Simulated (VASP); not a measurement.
# WSe2 in VASP: single point with PBEsol+D3(BJ)

Aim: the single point of WSe2 with PBEsol+D3(BJ).

Program: VASP 6.6.1. These are calculated values, not measurements. Logs are shortened: lines on timing, memory, paths and dates and some standing lists are left out, and cuts for length are marked.

**1. The cell of the first run**

The cell holds a slab with vacuum, 3 atoms: a = 3.240 Å, b = 3.240 Å, c = 25.289 Å, α = 90.00°, β = 90.00°, γ = 120.00°.

**2. Single point, PBEsol+D3(BJ)**

The input, INCAR:

```
SYSTEM = WSe2
PREC = Accurate
ENCUT = 400
EDIFF = 1E-6
ISMEAR = 0
SIGMA = 0.04
LREAL = .FALSE.
LASPH = .TRUE.
NELM = 120
ALGO = Normal
ISIF = 2
LWAVE = .FALSE.
LCHARG = .FALSE.
LDIPOL = .TRUE.
IDIPOL = 3
DIPOL = 0.5 0.5 0.643
GGA = PS
IVDW = 12
NBANDS = 20
GGA_COMPAT = .FALSE.
NELMDL = -8
```

The input, KPOINTS:

```
regular mesh
0
G
  12 12 1
  0 0 0
```

The input, POSCAR:

```
WSe2
1.0
    3.2404418038      0.0000000000      0.0000000000
   -1.6202209019      2.8063049216      0.0000000000
    0.0000000000      0.0000000000     25.2891205147
Se W
2 1
Direct
    0.3333333333      0.6666666667      0.5762482757
    0.3333333333      0.6666666667      0.7100383435
    0.6666666667      0.3333333333      0.6436566776
```

Potentials or basis: VASP PAW PBE potentials, release 64 (Se, W_sv).

Run with:

```sh
> cat potpaw_PBE.64/Se/POTCAR potpaw_PBE.64/W_sv/POTCAR > POTCAR
> mpirun -np 1 vasp_std > vasp.out
```

OUTCAR:

```text
SYSTEM = WSe2
   PREC = Accurate
   ENCUT = 400
   EDIFF = 1E-6
   ISMEAR = 0
   LREAL = .FALSE.
   LASPH = .TRUE.
   NELM = 120
   ISIF = 2
   GGA = PS
   IVDW = 12
   NELMDL = -8
 IVDW          = 12

 ion  position               nearest neighbor table
   1  0.333  0.667  0.576-   3 2.53   3 2.53   3 2.53
   2  0.333  0.667  0.710-   3 2.51   3 2.51   3 2.51
   3  0.667  0.333  0.644-   2 2.51   2 2.51   2 2.51   1 2.53   1 2.53   1 2.53

  LATTYP: Found a hexagonal cell.
 ALAT       =     3.2404418038
 C/A-ratio  =     7.8042199323

  Lattice vectors:

 A1 = (   3.2404418038,   0.0000000000,   0.0000000000)
 A2 = (  -1.6202209019,   2.8063049216,   0.0000000000)
 A3 = (   0.0000000000,   0.0000000000,  25.2891205147)

Analysis of symmetry for initial positions (statically):
=====================================================================
 Subroutine PRICEL returns:
 Original cell was already a primitive cell.

 Routine SETGRP: Setting up the symmetry group for a
 hexagonal supercell.

 Subroutine GETGRP returns: Found  6 space group operations
 (whereof  6 operations were pure point group operations)
 out of a pool of 24 trial point group operations.

The static configuration has the point symmetry C_3v.

Analysis of symmetry for dynamics (positions and initial velocities):
=====================================================================
 Subroutine PRICEL returns:
 Original cell was already a primitive cell.

 Routine SETGRP: Setting up the symmetry group for a
 hexagonal supercell.

 Subroutine GETGRP returns: Found  6 space group operations
 (whereof  6 operations were pure point group operations)
 out of a pool of 24 trial point group operations.

The dynamic configuration has the point symmetry C_3v.

 Subroutine INISYM returns: Found  6 space group operations
 (whereof  6 operations are pure point group operations),
 and found     1 'primitive' translations

----------------------------------------------------------------------------------------

                                     Primitive cell

  volume of cell :     229.9709

  direct lattice vectors                    reciprocal lattice vectors
     3.240441804  0.000000000  0.000000000     0.308599895  0.178170232  0.000000000
    -1.620220902  2.806304922  0.000000000     0.000000000  0.356340465  0.000000000
     0.000000000  0.000000000 25.289120515     0.000000000  0.000000000  0.039542696

  length of vectors
     3.240441804  3.240441804 25.289120515     0.356340465  0.356340465  0.039542696

  position of ions in fractional coordinates (direct lattice)
     0.333333333  0.666666667  0.576248276
     0.333333333  0.666666667  0.710038344
     0.666666667  0.333333333  0.643656678

  ion indices of the primitive-cell ions
   primitive index   ion index
                 1           1
                 2           2
                 3           3

----------------------------------------------------------------------------------------

 KPOINTS: regular mesh

Automatic generation of k-mesh.
 Grid dimensions read from file:
 generate k-points for:   12   12    1

 Generating k-lattice:

  Cartesian coordinates                     Fractional coordinates (reciprocal lattice)
     0.025716658  0.014847519  0.000000000     0.083333333  0.000000000  0.000000000
     0.000000000  0.029695039  0.000000000     0.000000000  0.083333333  0.000000000
     0.000000000  0.000000000  0.039542696     0.000000000  0.000000000  1.000000000

  Length of vectors
     0.029695039  0.029695039  0.039542696

  Shift w.r.t. Gamma in fractional coordinates (k-lattice)
     0.000000000  0.000000000  0.000000000

 Subroutine IBZKPT returns following result:
 ===========================================

 Found     19 irreducible k-points:

 Following reciprocal coordinates:
            Coordinates               Weight
  0.000000  0.000000  0.000000      1.000000
  0.083333 -0.000000  0.000000      6.000000
  0.166667 -0.000000  0.000000      6.000000
  0.250000 -0.000000  0.000000      6.000000
  0.333333 -0.000000  0.000000      6.000000
  0.416667 -0.000000  0.000000      6.000000
[... 11 lines left out ...]
  0.333333  0.250000  0.000000     12.000000
  0.333333  0.333333  0.000000      2.000000
   k-points           NKPTS =     19   k-points in BZ     NKDIM =     19   number of bands    NBANDS=     20
   number of dos      NEDOS =    301   number of ions     NIONS =      3
   total plane-waves  NPLWV =  96768
   dimension x,y,z NGX =    24 NGY =   24 NGZ =  168
   dimension x,y,z NGXF=    48 NGYF=   48 NGZF=  336
   ions per type =               2   1
   NGX,Y,Z   is equivalent  to a cutoff of  12.31, 12.31, 11.04 a.u.
   NGXF,Y,Z  is equivalent  to a cutoff of  24.63, 24.63, 22.09 a.u.
 SYSTEM =  WSe2
   PREC   = accura    normal or accurate (medium, high low for compatibility)
   ISTART =      0    job   : 0-new  1-cont  2-samecut
   ICHARG =      2    charge: 1-file 2-atom 10-const
   ISPIN  =      1    spin polarized calculation?
   LNONCOLLINEAR =      F non collinear calculations
   LSORBIT =      F    spin-orbit coupling
   LASPH  =      T    aspherical Exc in radial PAW
   ENCUT  =  400.0 eV  29.40 Ry    5.42 a.u.   5.28  5.28 41.24*2*pi/ulx,y,z
   NELM   =    120;   NELMIN=  2; NELMDL= -8     # of ELM steps
   EDIFF  = 0.1E-05   stopping-criterion for ELM
   LREAL  =      F    real-space projection
   EDIFFG = 0.1E-04   stopping-criterion for IOM
   NSW    =      0    number of steps for IOM
   IBRION =     -1    ionic relax: 0-MD 1-quasi-New 2-CG
   NFREE  =      0    steps in history (QN), initial steepest desc. (CG)
   ISIF   =      2    stress and relaxation
   ISYM   =      2    0-nonsym 1-usesym 2-fastsym
   POTIM  = 0.5000    time-step for ionic-motion
   TEBEG  =    0.0;   TEEND  =   0.0 temperature during run
   PSTRESS=    0.0 pullay stress
   NELECT =      26.0000    total number of electrons
   NUPDOWN=      -1.0000    fix difference up-down
   EMIN   =  10.00;   EMAX   =-10.00  energy-range for DOS
   EFERMI =   0.00;   METHOD = LEGACY
   ISMEAR =     0;   SIGMA  =   0.04  broadening in eV -4-tet -1-fermi 0-gaus
   EFERMI_NEDOS =   21; number of points for ismear=-14 and -15
   IALGO  =     38    algorithm
   IMIX   =      4    mixing-type and parameters
     AMIX     =   0.40;   BMIX     =  1.00
     AMIX_MAG =   1.60;   BMIX_MAG =  1.00
  volume/ion in A,a.u.               =      76.66       517.31
  Fermi-wavevector in a.u.,A,eV,Ry     =   0.791605  1.495916  8.525927  0.626638
  Thomas-Fermi vector in A             =   1.897178
   LORBIT       =      0    0 simple, 1 ext, 2 COOP (PROOUT), +10 PAW based schemes
   GGA     = PS    functional components
   LHFCALC =     F    Hartree Fock is set to
   AEXX    =    0.0000 exact exchange contribution
   IVDW    =    12    specifies the selected vdW correction
   LEPSILON=     F    determine dielectric tensor
   LRPA    =     F    only Hartree local field effects (RPA)
 non-spin polarized calculation
 Gauss-broadening in eV      SIGMA  =   0.04
  energy-cutoff  :      400.00
  volume of cell :      229.97
 maximum number of plane-waves:      4196
 NGX is ok and might be reduce to    24
   NGX = 11   NGY = 11   NGZ = 83

 dipolmoment           0.000000      0.000000     -0.000071 electrons x Angstroem

 number of electron      26.0000006 magnetization

 dipolmoment           0.000000      0.000000      0.001143 electrons x Angstroem

 Free energy of the ion-electron system (eV)
  ---------------------------------------------------
  ext. energy  EPLUGINS =         0.00000000
  ---------------------------------------------------
  free energy    TOTEN  =       -23.22267315 eV

  energy without entropy =      -23.22267315  energy(sigma->0) =      -23.22267315

 E-fermi :  -2.0275     XC(G=0):  -3.2464

 val. band max:       -2.2052593838   @ k =   0.3333   0.3333   0.0000
 cond. band min:      -0.5970360828   @ k =   0.1667   0.1667   0.0000
 fundamental gap:      1.6082233010
 Fermi energy:        -2.0275265813

 k-point     1 :       0.0000    0.0000    0.0000
  band No.  band energies     occupation
      1     -76.1293      2.00000
      2     -40.4134      2.00000
      3     -40.2285      2.00000
      4     -40.2285      2.00000
      5     -17.1751      2.00000
      6     -15.9110      2.00000
[... 12 lines left out ...]
     19       2.5840      0.00000
     20       2.9590      0.00000

 k-point     2 :       0.0833   -0.0000    0.0000
  band No.  band energies     occupation
      1     -76.1284      2.00000
      2     -40.4099      2.00000
      3     -40.2472      2.00000
      4     -40.2329      2.00000
      5     -17.0632      2.00000
      6     -15.8528      2.00000
[... 12 lines left out ...]
     19       2.7283      0.00000
     20       3.1484      0.00000

 k-point     3 :       0.1667   -0.0000    0.0000
  band No.  band energies     occupation
      1     -76.1260      2.00000
      2     -40.4001      2.00000
      3     -40.2981      2.00000
      4     -40.2448      2.00000
      5     -16.7416      2.00000
      6     -15.6857      2.00000
[... 12 lines left out ...]
     19       3.1345      0.00000
     20       3.5709      0.00000

 k-point     4 :       0.2500   -0.0000    0.0000
  band No.  band energies     occupation
      1     -76.1228      2.00000
      2     -40.3868      2.00000
      3     -40.3667      2.00000
      4     -40.2610      2.00000
      5     -16.2550      2.00000
      6     -15.4353      2.00000
[... 314 lines left out ...]
 k-point    18 :       0.3333    0.2500    0.0000
  band No.  band energies     occupation
      1     -76.1151      2.00000
      2     -40.4545      2.00000
      3     -40.3726      2.00000
      4     -40.3551      2.00000
      5     -14.7671      2.00000
      6     -14.6687      2.00000
[... 12 lines left out ...]
     19       4.9979      0.00000
     20       6.2577      0.00000

 k-point    19 :       0.3333    0.3333    0.0000
  band No.  band energies     occupation
      1     -76.1147      2.00000
      2     -40.4326      2.00000
      3     -40.4059      2.00000
      4     -40.3533      2.00000
      5     -14.6735      2.00000
      6     -14.6070      2.00000
[... 12 lines left out ...]
     19       4.4141      0.00000
     20       6.4890      0.00000

------------------------ aborting loop because EDIFF is reached ----------------------------------------

 vacuum level on the upper side and lower side of the slab       (xc-potential included)         0.004        -0.018

 Edisp (eV)   -0.87471

 E8    (eV) :    -0.6100

  FORCE on cell =-STRESS in cart. coord.  units (eV):
  Direction    XX          YY          ZZ          XY          YZ          ZX
  --------------------------------------------------------------------------------------
  -------------------------------------------------------------------------------------
  Total      -0.11757    -0.11757    -0.48174     0.00000     0.00000    -0.00000
  in kB      -0.81908    -0.81908    -3.35624     0.00000     0.00000    -0.00000
  external pressure =       -1.66 kB  Pullay stress =        0.00 kB

 VOLUME and BASIS-vectors are now :
 -----------------------------------------------------------------------------
  energy-cutoff  :      400.00
  volume of cell :      229.97
      direct lattice vectors                 reciprocal lattice vectors
     3.240441804  0.000000000  0.000000000     0.308599895  0.178170232  0.000000000
    -1.620220902  2.806304922  0.000000000     0.000000000  0.356340465  0.000000000
     0.000000000  0.000000000 25.289120515     0.000000000  0.000000000  0.039542696

 POSITION                                       TOTAL-FORCE (eV/Angst)
 -----------------------------------------------------------------------------------
     -0.00000      1.87087     14.57281         0.000000     -0.000000      0.325489
     -0.00000      1.87087     17.95625         0.000000     -0.000000      0.062116
      1.62022      0.93543     16.27751        -0.000000      0.000000     -0.387605
 -----------------------------------------------------------------------------------
    total drift:                               -0.000000      0.000000      0.000399

  FREE ENERGIE OF THE ION-ELECTRON SYSTEM (eV)
  ---------------------------------------------------
  free  energy   TOTEN  =       -24.0973800788 eV

  energy  without entropy=      -24.0973800788  energy(sigma->0) =      -24.09738008

 vacuum level on the upper side and lower side of the slab         2.893         2.870
```

It took 3 min on 1 thread of Intel Xeon 8259CL, shared host; peak memory 0.33 GiB.

Results:

```
Free energy                : -24.0974 eV
Largest force              : 0.388 eV/Å
Band gap on the k mesh     : 1.61 eV (least direct gap 1.84 eV)
Dispersion energy per atom : -0.292 eV
```

Forces in eV/Å, atoms in the order of the input:
```
Se   0.000  0.000  0.325
Se   0.000  0.000  0.062
W    0.000  0.000 -0.388
```

Caveat: the PAW data sets were made with another functional, which shifts forces and pressure a little; spin-orbit coupling is left out, which moves the levels of the heavy elements.
